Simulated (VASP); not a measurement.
# Si (R-3) in VASP: notebook

Si is run at these levels: r2SCAN; tasks: single point, relaxation of cell and atoms.

All numbers are computed with VASP 6.6.1; they aren't measurements. Logs are shortened: lines on timing, memory, paths and dates and some standing lists are left out, and cuts for length are marked.

**1. The cell of the first run**

The structure is trigonal, space group R-3 (No. 148). Conventional cell: a = 9.431 Å, b = 9.431 Å, c = 5.666 Å, α = 90.00°, β = 90.00°, γ = 120.00°. Si (site symmetry 1) has 4 Si at 2.34 to 2.39 Å within 3.1 Å. Within 3.1 Å of Si (site symmetry 3) lie 4 Si at 2.38 to 2.41 Å.

**2. Single point, r2SCAN**

Input file POSCAR:

```
Si
1.0
    4.7155229201      2.7225084273      1.8887253248
   -4.7155229201      2.7225084273      1.8887253248
    0.0000000000     -5.4450168546      1.8887253248
Si
8
Direct
    0.0161492329      0.7141238566      0.5175808471
    0.9838507671      0.2858761434      0.4824191529
    0.7124214624      0.7124214624      0.7124214624
    0.2858761434      0.4824191529      0.9838507671
    0.4824191529      0.9838507671      0.2858761434
    0.7141238566      0.5175808471      0.0161492329
    0.2875785376      0.2875785376      0.2875785376
    0.5175808471      0.0161492329      0.7141238566
```

Input file INCAR.step1:

```
PREC = Accurate
ENCUT = 520
ISMEAR = 0
SIGMA = 0.1
LREAL = False
LASPH = True
NELM = 100
NBANDS = 26
GGA = PE
ALGO = Normal
EDIFF = 1E-4
LWAVE = True
LCHARG = False
KPAR = 4
```

Input file INCAR.step2:

```
PREC = Accurate
ENCUT = 520
EDIFF = 1E-6
ISMEAR = 0
SIGMA = 0.1
LREAL = False
LASPH = True
NELM = 100
ALGO = Normal
ISIF = 2
LWAVE = False
LCHARG = True
METAGGA = R2SCAN
LMIXTAU = True
LVHAR = True
NBANDS = 26
ISTART = 1
KPAR = 4
```

Input file KPOINTS:

```
regular mesh
0
Gamma
  12 12 12
```

Potentials or basis: VASP PAW PBE potentials, release 64 (Si).

The run is started by

```
cat potpaw_PBE.64/Si/POTCAR > POTCAR
cp INCAR.step1 INCAR
mpirun -np 4 vasp_std > vasp.out
cp INCAR.step2 INCAR
mpirun -np 4 vasp_std > vasp.out
```

OUTCAR:

```text
PREC = Accurate
   ENCUT = 520
   EDIFF = 1E-6
   ISMEAR = 0
   LREAL = False
   LASPH = True
   NELM = 100
   ISIF = 2
   METAGGA = R2SCAN
   ISTART = 1

 ion  position               nearest neighbor table
   1  0.016  0.714  0.518-   2 2.34   3 2.38   8 2.39   6 2.39
   2  0.984  0.286  0.482-   1 2.34   7 2.38   5 2.39   4 2.39
   3  0.712  0.712  0.712-   8 2.38   1 2.38   6 2.38   7 2.41
   4  0.286  0.482  0.984-   6 2.34   7 2.38   5 2.39   2 2.39
   5  0.482  0.984  0.286-   8 2.34   7 2.38   4 2.39   2 2.39
   6  0.714  0.518  0.016-   4 2.34   3 2.38   8 2.39   1 2.39
   7  0.288  0.288  0.288-   5 2.38   2 2.38   4 2.38   3 2.41
   8  0.518  0.016  0.714-   5 2.34   3 2.38   6 2.39   1 2.39

  LATTYP: Found a trigonal (rhomboedric) cell.
 ALAT       =     5.7632882888
 COS(alpha) =    -0.3389027311

  Lattice vectors:

 A1 = (   4.7155229201,   2.7225084273,   1.8887253248)
 A2 = (  -4.7155229201,   2.7225084273,   1.8887253248)
 A3 = (   0.0000000000,  -5.4450168546,   1.8887253248)

Analysis of symmetry for initial positions (statically):
=====================================================================
 Subroutine PRICEL returns:
 Original cell was already a primitive cell.

 Routine SETGRP: Setting up the symmetry group for a
 trigonal (rhombohedral) supercell.

 Subroutine GETGRP returns: Found  6 space group operations
 (whereof  6 operations were pure point group operations)
 out of a pool of 12 trial point group operations.

The static configuration has the point symmetry S_6 .

Analysis of symmetry for dynamics (positions and initial velocities):
=====================================================================
 Subroutine PRICEL returns:
 Original cell was already a primitive cell.

 Routine SETGRP: Setting up the symmetry group for a
 trigonal (rhombohedral) supercell.

 Subroutine GETGRP returns: Found  6 space group operations
 (whereof  6 operations were pure point group operations)
 out of a pool of 12 trial point group operations.

The dynamic configuration has the point symmetry S_6 .

 Subroutine INISYM returns: Found  6 space group operations
 (whereof  6 operations are pure point group operations),
 and found     1 'primitive' translations

----------------------------------------------------------------------------------------

                                     Primitive cell

  volume of cell :     145.4853

  direct lattice vectors                    reciprocal lattice vectors
     4.715522920  2.722508427  1.888725325     0.106032779  0.061218054  0.176485871
    -4.715522920  2.722508427  1.888725325    -0.106032779  0.061218054  0.176485871
     0.000000000 -5.445016855  1.888725325     0.000000000 -0.122436107  0.176485871

  length of vectors
     5.763288289  5.763288289  5.763288289     0.214797260  0.214797260  0.214797260

  position of ions in fractional coordinates (direct lattice)
     0.016149233  0.714123857  0.517580847
     0.983850767  0.285876143  0.482419153
     0.712421462  0.712421462  0.712421462
     0.285876143  0.482419153  0.983850767
     0.482419153  0.983850767  0.285876143
     0.714123857  0.517580847  0.016149233
     0.287578538  0.287578538  0.287578538
     0.517580847  0.016149233  0.714123857

  ion indices of the primitive-cell ions
   primitive index   ion index
                 1           1
                 2           2
                 3           3
                 4           4
                 5           5
                 6           6
                 7           7
                 8           8

----------------------------------------------------------------------------------------

 KPOINTS: regular mesh

Automatic generation of k-mesh.
 Grid dimensions read from file:
 generate k-points for:   12   12   12

 Generating k-lattice:

  Cartesian coordinates                     Fractional coordinates (reciprocal lattice)
     0.008836065  0.005101504  0.014707156     0.083333333  0.000000000  0.000000000
    -0.008836065  0.005101504  0.014707156     0.000000000  0.083333333  0.000000000
     0.000000000 -0.010203009  0.014707156     0.000000000  0.000000000  0.083333333

  Length of vectors
     0.017899772  0.017899772  0.017899772

  Shift w.r.t. Gamma in fractional coordinates (k-lattice)
     0.000000000  0.000000000  0.000000000

 Subroutine IBZKPT returns following result:
 ===========================================

 Found    294 irreducible k-points:

 Following reciprocal coordinates:
            Coordinates               Weight
  0.000000  0.000000  0.000000      1.000000
  0.083333  0.000000  0.000000      6.000000
  0.166667  0.000000  0.000000      6.000000
  0.250000 -0.000000  0.000000      6.000000
  0.333333 -0.000000  0.000000      6.000000
  0.416667 -0.000000  0.000000      6.000000
[... 16 lines left out ...]
 -0.250000  0.083333 -0.000000      6.000000
  0.250000 -0.000000 -0.083333      6.000000
 [... further k-points ...]
   k-points           NKPTS =    294   k-points in BZ     NKDIM =    294   number of bands    NBANDS=     26
   number of dos      NEDOS =    301   number of ions     NIONS =      8
   total plane-waves  NPLWV = 110592
   dimension x,y,z NGX =    48 NGY =   48 NGZ =   48
   dimension x,y,z NGXF=    96 NGYF=   96 NGZF=   96
   ions per type =               8
   NGX,Y,Z   is equivalent  to a cutoff of  13.85, 13.85, 13.85 a.u.
   NGXF,Y,Z  is equivalent  to a cutoff of  27.69, 27.69, 27.69 a.u.
 SYSTEM =  unknown system
   PREC   = accura    normal or accurate (medium, high low for compatibility)
   ISTART =      1    job   : 0-new  1-cont  2-samecut
   ICHARG =      0    charge: 1-file 2-atom 10-const
   ISPIN  =      1    spin polarized calculation?
   LNONCOLLINEAR =      F non collinear calculations
   LSORBIT =      F    spin-orbit coupling
   LASPH  =      T    aspherical Exc in radial PAW
   ENCUT  =  520.0 eV  38.22 Ry    6.18 a.u.  10.72 10.72 10.72*2*pi/ulx,y,z
   NELM   =    100;   NELMIN=  2; NELMDL=  0     # of ELM steps
   EDIFF  = 0.1E-05   stopping-criterion for ELM
   LREAL  =      F    real-space projection
   EDIFFG = 0.1E-04   stopping-criterion for IOM
   NSW    =      0    number of steps for IOM
   IBRION =     -1    ionic relax: 0-MD 1-quasi-New 2-CG
   NFREE  =      0    steps in history (QN), initial steepest desc. (CG)
   ISIF   =      2    stress and relaxation
   ISYM   =      2    0-nonsym 1-usesym 2-fastsym
   POTIM  = 0.5000    time-step for ionic-motion
   TEBEG  =    0.0;   TEEND  =   0.0 temperature during run
   PSTRESS=    0.0 pullay stress
   NELECT =      32.0000    total number of electrons
   NUPDOWN=      -1.0000    fix difference up-down
   EMIN   =  10.00;   EMAX   =-10.00  energy-range for DOS
   EFERMI =   0.00;   METHOD = LEGACY
   ISMEAR =     0;   SIGMA  =   0.10  broadening in eV -4-tet -1-fermi 0-gaus
   EFERMI_NEDOS =   21; number of points for ismear=-14 and -15
   IALGO  =     38    algorithm
   IMIX   =      4    mixing-type and parameters
     AMIX     =   0.40;   BMIX     =  1.00
     AMIX_MAG =   1.60;   BMIX_MAG =  1.00
  volume/ion in A,a.u.               =      18.19       122.72
  Fermi-wavevector in a.u.,A,eV,Ry     =   0.988216  1.867457 13.287047  0.976570
  Thomas-Fermi vector in A             =   2.119726
   LORBIT       =      0    0 simple, 1 ext, 2 COOP (PROOUT), +10 PAW based schemes
   METAGGA = R2SCAN    functional components
   LHFCALC =     F    Hartree Fock is set to
   AEXX    =    0.0000 exact exchange contribution
   IVDW    =     0    specifies the selected vdW correction
   LEPSILON=     F    determine dielectric tensor
   LRPA    =     F    only Hartree local field effects (RPA)
 non-spin polarized calculation
 Gauss-broadening in eV      SIGMA  =   0.10
  energy-cutoff  :      520.00
  volume of cell :      145.49
 maximum number of plane-waves:      3950
 NGX is ok and might be reduce to    48

 number of electron      32.0000000 magnetization

 Free energy of the ion-electron system (eV)
  ---------------------------------------------------
  ext. energy  EPLUGINS =         0.00000000
  ---------------------------------------------------
  free energy    TOTEN  =       -68.61219910 eV

  energy without entropy =      -68.61168860  energy(sigma->0) =      -68.61194385

 E-fermi :   7.1494     XC(G=0): -10.4242

 val. band max:        7.1483082472   @ k =   0.5000  -0.0000   0.0000
 cond. band min:       7.1546606308   @ k =   0.5000   0.5000   0.5000
 fundamental gap:      0.0063523836
 Fermi energy:         7.1494384441

 k-point     1 :       0.0000    0.0000    0.0000
  band No.  band energies     occupation
      1      -6.2724      2.00000
      2      -1.6289      2.00000
      3      -1.2366      2.00000
      4      -1.2366      2.00000
      5      -0.9633      2.00000
      6       0.2793      2.00000
[... 18 lines left out ...]
     25      12.5308      0.00000
     26      13.1821      0.00000

 k-point     2 :       0.0833    0.0000    0.0000
  band No.  band energies     occupation
      1      -6.2287      2.00000
      2      -1.7457      2.00000
      3      -1.4580      2.00000
      4      -1.2621      2.00000
      5      -1.0074      2.00000
      6       0.2664      2.00000
[... 18 lines left out ...]
     25      12.6128      0.00000
     26      12.9386      0.00000

 k-point     3 :       0.1667    0.0000    0.0000
  band No.  band energies     occupation
      1      -6.0985      2.00000
      2      -2.1569      2.00000
      3      -1.7926      2.00000
      4      -1.3631      2.00000
      5      -1.0805      2.00000
      6       0.1563      2.00000
[... 572 lines left out ...]
 k-point    23 :      -0.2500    0.0833   -0.0000
  band No.  band energies     occupation
      1      -5.9668      2.00000
      2      -2.5674      2.00000
      3      -1.9788      2.00000
      4      -1.5298      2.00000
      5      -1.0665      2.00000
      6       0.1267      2.00000
[... 18 lines left out ...]
     25      12.3099      0.00000
     26      12.5513      0.00000

 k-point    24 :       0.2500   -0.0000   -0.0833
  band No.  band energies     occupation
      1      -5.9670      2.00000
      2      -2.4784      2.00000
      3      -2.1496      2.00000
      4      -1.5244      2.00000
      5      -0.9723      2.00000
      6       0.1285      2.00000
[... 18 lines left out ...]
     25      12.3046      0.00000
     26      12.5775      0.00000

 [... further k-points ...]

------------------------ aborting loop because EDIFF is reached ----------------------------------------

  FORCE on cell =-STRESS in cart. coord.  units (eV):
  Direction    XX          YY          ZZ          XY          YZ          ZX
  --------------------------------------------------------------------------------------
  -------------------------------------------------------------------------------------
  Total       -0.2028889     -0.2028889     -0.1921709      0.0000002     -0.0000000      0.0000000
  in kB       -2.2343427     -2.2343427     -2.1163093      0.0000027     -0.0000000      0.0000000
  external PRESSURE =      -2.1949982 kB  Pullay stress =       0.0000000 kB

 VOLUME and BASIS-vectors are now :
 -----------------------------------------------------------------------------
  energy-cutoff  :      520.00
  volume of cell :      145.49
      direct lattice vectors                 reciprocal lattice vectors
     4.715522920  2.722508427  1.888725325     0.106032779  0.061218054  0.176485871
    -4.715522920  2.722508427  1.888725325    -0.106032779  0.061218054  0.176485871
     0.000000000 -5.445016855  1.888725325     0.000000000 -0.122436107  0.176485871

 POSITION                                       TOTAL-FORCE (eV/Angst)
 -----------------------------------------------------------------------------------
     -3.29132     -0.83006      2.35685         0.007911     -0.000650     -0.006776
      3.29132      0.83006      3.30932        -0.007911      0.000650      0.006776
      0.00000      0.00000      4.03671         0.000000     -0.000000     -0.001430
     -0.92680     -3.26539      3.30932         0.004518      0.006526      0.006776
     -2.36451      2.43533      3.30932         0.003393     -0.007176      0.006776
      0.92680      3.26539      2.35685        -0.004518     -0.006526     -0.006776
      0.00000      0.00000      1.62947         0.000000      0.000000      0.001430
      2.36451     -2.43533      2.35685        -0.003393      0.007176     -0.006776
 -----------------------------------------------------------------------------------
    total drift:                                0.000000      0.000000     -0.000000

  FREE ENERGIE OF THE ION-ELECTRON SYSTEM (eV)
  ---------------------------------------------------
  free  energy   TOTEN  =       -68.6121991012 eV

  energy  without entropy=      -68.6116886030  energy(sigma->0) =      -68.61194385
```

It took 8 min on 4 MPI ranks of Intel Xeon 6975P-C (Granite Rapids), shared host; peak memory 0.88 GiB.

What came out:

* Free energy: -68.6122 eV
* Pressure: -0.2 GPa
* Largest force: 0.010 eV/Å
* Band gap on the k mesh: zero (bands 16 and 17 overlap by 0.01 eV)

Forces on the atoms (eV/Å):
```
Si   0.008 -0.001 -0.007
Si  -0.008  0.001  0.007
Si   0.000  0.000 -0.001
Si   0.005  0.007  0.007
Si   0.003 -0.007  0.007
Si  -0.005 -0.007 -0.007
Si   0.000  0.000  0.001
Si  -0.003  0.007 -0.007
```

Caveat: semilocal functionals underestimate gaps, and a narrow one can read as zero; the PAW data sets were made with another functional, which shifts forces and pressure a little.

[end of part 1 of 2]

The gap in the log of VASP goes by the Fermi energy; the results here count the filled bands.